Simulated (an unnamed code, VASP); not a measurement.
Two plane-wave programs on Tc

```
Tc
1.0
    -1.54018    1.54018    1.54018
     1.54018   -1.54018    1.54018
     1.54018    1.54018   -1.54018
Tc
1
Direct
  0.00000 0.00000 0.00000
```

Alike in both runs: task single point; functional PBE; dispersion D3(BJ); k mesh 20 × 20 × 20; occupations gaussian, width 0.05 eV; non-collinear spin, spin-orbit coupling.

|  | VASP | unnamed code |
| --- | --- | --- |
| version | VASP 6.6.1 | unnamed code |
| potentials or method | VASP PAW PBE potentials, release 64 (Tc_pv) | plane waves, PAW |
| plane-wave cutoff (eV) | 520 | 600 |
| valence electrons in the cell | 13 | 15 |

The unnamed code gave:

- pressure (GPa): -7.1

**Question.** Which values does VASP return?

**Answer.** Pressure (GPa): -7.7.

VASP's potentials hold 13 valence electrons a cell and the unnamed code's 15, so a difference there can come from the potentials and not from the codes.

Time and hardware:

|  | VASP | unnamed code |
| --- | --- | --- |
| wall time | not given | 14 s |
| run on | 1 core | 4 threads |
| processor | Intel Xeon Platinum 8488C (Sapphire Rapids) | not recorded |
| launch command | `mpirun -np 1 vasp_ncl > vasp.out` | `dft run input.yaml --threads 4 --pin off --max-ram 8192MiB --backend cpu --events-out ev --progress --plain --runs-dir out` |

Each run was timed once on a host shared with other jobs, which can slow it. A run may also have computed things that aren't shown. The unnamed code was a development build. These times show the scale of the cost.
